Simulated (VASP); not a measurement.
# Mg2O (I4/mcm) in VASP: single point with PBE

Aim: the single point of Mg2O with PBE.

Program: VASP 6.6.1. These are calculated values, not measurements. Logs are shortened: lines on timing, memory, paths and dates and some standing lists are left out, and cuts for length are marked.

### 1 The cell of the first run

It takes space group I4/mcm (No. 140, tetragonal). Conventional cell: a = 5.389 Å, b = 5.389 Å, c = 5.723 Å, α = 90.00°, β = 90.00°, γ = 90.00°. Mg (site symmetry m2m) has 4 O at 2.42 Å and 7 Mg at 2.76 to 2.99 Å within 3.2 Å. O (site symmetry 422) has 8 Mg at 2.42 Å and 2 O at 2.86 Å within 3.2 Å.

The cell was generated, and may not be a known phase.

### 2 Single point, PBE

File INCAR:

```
SYSTEM = Mg2O
  PREC = Accurate
  ENCUT = 600
  EDIFF = 1E-6
  ISMEAR = 0
  SIGMA = 0.2
  LREAL = .False.
  LASPH = .True.
  NELM = 120
  ALGO = Normal
  ISIF = 2
  LWAVE = .False.
  LCHARG = .False.
  GGA = PE
  NBANDS = 19
  GGA_COMPAT = .False.
```

File KPOINTS:

```
regular mesh
0
Gamma
  4 4 4
  0 0 0
```

File POSCAR:

```
Mg2O
1.0
   -2.6944655355      2.6944655355      2.8614484547
    2.6944655355     -2.6944655355      2.8614484547
    2.6944655355      2.6944655355     -2.8614484547
Mg O
4 2
Direct
    0.6931712068      0.1931712068      0.8863424135
    0.1931712068      0.3068287932      0.5000000000
    0.3068287932      0.8068287932      0.1136575865
    0.8068287932      0.6931712068      0.5000000000
    0.2500000000      0.2500000000      0.0000000000
    0.7500000000      0.7500000000      0.0000000000
```

Potentials or basis: VASP PAW PBE potentials, release 64 (Mg, O).

Launch:

```sh
cat potpaw_PBE.64/Mg/POTCAR potpaw_PBE.64/O/POTCAR > POTCAR
mpirun -np 1 vasp_std > vasp.out
```

OUTCAR:

```text
SYSTEM = Mg2O
   PREC = Accurate
   ENCUT = 600
   EDIFF = 1E-6
   ISMEAR = 0
   LREAL = .False.
   LASPH = .True.
   NELM = 120
   ISIF = 2
   GGA = PE

 ion  position               nearest neighbor table
   1  0.693  0.193  0.886-   5 2.42   6 2.42   5 2.42   6 2.42   4 2.76   2 2.76   2 2.76   4 2.76
                             3 2.94   3 2.99   3 2.99   4 3.54   2 3.54   2 3.54   4 3.54
   2  0.193  0.307  0.500-   6 2.42   5 2.42   5 2.42   6 2.42   3 2.76   1 2.76   3 2.76   1 2.76
                             4 2.94   4 2.99   4 2.99   1 3.54   3 3.54   1 3.54   3 3.54
   3  0.307  0.807  0.114-   5 2.42   6 2.42   5 2.42   6 2.42   2 2.76   4 2.76   2 2.76   4 2.76
                             1 2.94   1 2.99   1 2.99   4 3.54   2 3.54   4 3.54   2 3.54
   4  0.807  0.693  0.500-   5 2.42   6 2.42   6 2.42   5 2.42   3 2.76   1 2.76   3 2.76   1 2.76
                             2 2.94   2 2.99   2 2.99   3 3.54   1 3.54   1 3.54   3 3.54
   5  0.250  0.250  0.000-   3 2.42   1 2.42   2 2.42   2 2.42   4 2.42   4 2.42   3 2.42   1 2.42

   6  0.750  0.750  0.000-   3 2.42   1 2.42   4 2.42   4 2.42   2 2.42   2 2.42   1 2.42   3 2.42

  LATTYP: Found a body centered tetragonal cell.
 ALAT       =     5.3889310710
 C/A-ratio  =     1.0619725571

  Lattice vectors:

 A1 = (  -2.6944655355,   2.6944655355,   2.8614484547)
 A2 = (   2.6944655355,  -2.6944655355,   2.8614484547)
 A3 = (   2.6944655355,   2.6944655355,  -2.8614484547)

Analysis of symmetry for initial positions (statically):
=====================================================================
 Subroutine PRICEL returns:
 Original cell was already a primitive cell.

 Routine SETGRP: Setting up the symmetry group for a
 body centered tetragonal supercell.

 Subroutine GETGRP returns: Found 16 space group operations
 (whereof  8 operations were pure point group operations)
 out of a pool of 16 trial point group operations.

The static configuration has the point symmetry C_4h.
 The point group associated with its full space group is D_4h.

Analysis of symmetry for dynamics (positions and initial velocities):
=====================================================================
 Subroutine PRICEL returns:
 Original cell was already a primitive cell.

 Routine SETGRP: Setting up the symmetry group for a
 body centered tetragonal supercell.

 Subroutine GETGRP returns: Found 16 space group operations
 (whereof  8 operations were pure point group operations)
 out of a pool of 16 trial point group operations.

The dynamic configuration has the point symmetry C_4h.
 The point group associated with its full space group is D_4h.

 Subroutine INISYM returns: Found 16 space group operations
 (whereof  8 operations are pure point group operations),
[... 100 lines left out ...]
   POTIM  = 0.5000    time-step for ionic-motion
   TEBEG  =    0.0;   TEEND  =   0.0 temperature during run
   PSTRESS=    0.0 pullay stress
   NELECT =      20.0000    total number of electrons
   NUPDOWN=      -1.0000    fix difference up-down
   EMIN   =  10.00;   EMAX   =-10.00  energy-range for DOS
   EFERMI =   0.00;   METHOD = LEGACY
   ISMEAR =     0;   SIGMA  =   0.20  broadening in eV -4-tet -1-fermi 0-gaus
   EFERMI_NEDOS =   21; number of points for ismear=-14 and -15
   IALGO  =     38    algorithm
   IMIX   =      4    mixing-type and parameters
     AMIX     =   0.40;   BMIX     =  1.00
     AMIX_MAG =   1.60;   BMIX_MAG =  1.00
  volume/ion in A,a.u.               =      13.85        93.46
  Fermi-wavevector in a.u.,A,eV,Ry     =   1.018328  1.924361 14.109137  1.036992
  Thomas-Fermi vector in A             =   2.151780
   LORBIT       =      0    0 simple, 1 ext, 2 COOP (PROOUT), +10 PAW based schemes
   GGA     = PE    functional components
   LHFCALC =     F    Hartree Fock is set to
   AEXX    =    0.0000 exact exchange contribution
   IVDW    =     0    specifies the selected vdW correction
   LEPSILON=     F    determine dielectric tensor
   LRPA    =     F    only Hartree local field effects (RPA)
 non-spin polarized calculation
 Gauss-broadening in eV      SIGMA  =   0.20
  energy-cutoff  :      600.00
  volume of cell :       83.10
 maximum number of plane-waves:      2789
 NGX is ok and might be reduce to    40

 number of electron      19.9999997 magnetization

 Free energy of the ion-electron system (eV)
  ---------------------------------------------------
  ext. energy  EPLUGINS =         0.00000000
  ---------------------------------------------------
  free energy    TOTEN  =       -22.09205610 eV

  energy without entropy =      -22.08405597  energy(sigma->0) =      -22.08805604

 E-fermi :   4.5465     XC(G=0):  -9.7690

 val. band max:        4.3950141631   @ k =  -0.2500   0.2500   0.2500
 cond. band min:       4.8657853059   @ k =   0.5000   0.5000   0.5000
 fundamental gap:      0.4707711428
 Fermi energy:         4.5465260980

 k-point     1 :       0.0000    0.0000    0.0000
  band No.  band energies     occupation
      1     -14.4586      2.00000
      2     -13.7154      2.00000
      3      -1.3594      2.00000
      4      -0.4508      2.00000
      5      -0.2883      2.00000
      6      -0.2883      2.00000
[... 263 lines left out ...]
      6       0.5068      2.00000
[... 11 lines left out ...]
     18      14.4237      0.00000
     19      14.4250      0.00000

------------------------ aborting loop because EDIFF is reached ----------------------------------------

  FORCE on cell =-STRESS in cart. coord.  units (eV):
  Direction    XX          YY          ZZ          XY          YZ          ZX
  --------------------------------------------------------------------------------------
  -------------------------------------------------------------------------------------
  Total       -0.2349359     -0.2349359     -0.1647170      0.0000000      0.0000000     -0.0000000
  in kB       -4.5296936     -4.5296936     -3.1758339      0.0000000      0.0000000     -0.0000000
  external PRESSURE =      -4.0784070 kB  Pullay stress =       0.0000000 kB

 VOLUME and BASIS-vectors are now :
 -----------------------------------------------------------------------------
  energy-cutoff  :      600.00
  volume of cell :       83.10
      direct lattice vectors                 reciprocal lattice vectors
    -2.694465536  2.694465536  2.861448455     0.000000000  0.185565558  0.174736679
     2.694465536 -2.694465536  2.861448455     0.185565558  0.000000000  0.174736679
     2.694465536  2.694465536 -2.861448455     0.185565558  0.185565558  0.000000000

 POSITION                                       TOTAL-FORCE (eV/Angst)
 -----------------------------------------------------------------------------------
      1.04099      3.73545      0.00000         0.005755      0.005755     -0.000000
      1.65348      1.04099      0.00000        -0.005755      0.005755      0.000000
      1.65348     -1.04099      2.86145        -0.005755     -0.005755      0.000000
      1.04099      1.65348      2.86145         0.005755     -0.005755      0.000000
      0.00000      0.00000      1.43072        -0.000000      0.000000      0.000000
      0.00000      0.00000      4.29217         0.000000      0.000000      0.000000
 -----------------------------------------------------------------------------------
    total drift:                               -0.000000     -0.000000      0.000000

  FREE ENERGIE OF THE ION-ELECTRON SYSTEM (eV)
  ---------------------------------------------------
  free  energy   TOTEN  =       -22.0920561001 eV

  energy  without entropy=      -22.0840559739  energy(sigma->0) =      -22.08805604
```

stdout:

```text
POSCAR found type information on POSCAR MgO
 POSCAR found :  2 types and       6 ions
 scaLAPACK will be used
 LDA part: xc-table for (Slater+PW92), standard interpolation
 POSCAR, INCAR and KPOINTS ok, starting setup
 FFT: planning ... GRIDC
 FFT: planning ... GRID_SOFT
 FFT: planning ... GRID
 WAVECAR not read
 entering main loop
```

It took 30 s on 1 thread of Intel Xeon 8481C, shared host; peak memory 0.24 GiB.

Results:

| Item | Value |
| --- | --- |
| Free energy | -22.0921 eV |
| Pressure | -0.4 GPa |
| Largest force | 0.008 eV/Å |
| Band gap on the k mesh | zero (bands 10 and 11 overlap by 1.35 eV) |

Forces in eV/Å, atoms in the order of the input:
```
Mg   0.006  0.006  0.000
Mg  -0.006  0.006  0.000
Mg  -0.006 -0.006  0.000
Mg   0.006 -0.006  0.000
O    0.000  0.000  0.000
O    0.000  0.000  0.000
```

Caveat: the k points lie up to 0.40 Å⁻¹ apart, too coarse for converged energies and pressures of a metal.

The gap in the log of VASP goes by the Fermi energy; the results here count the filled bands.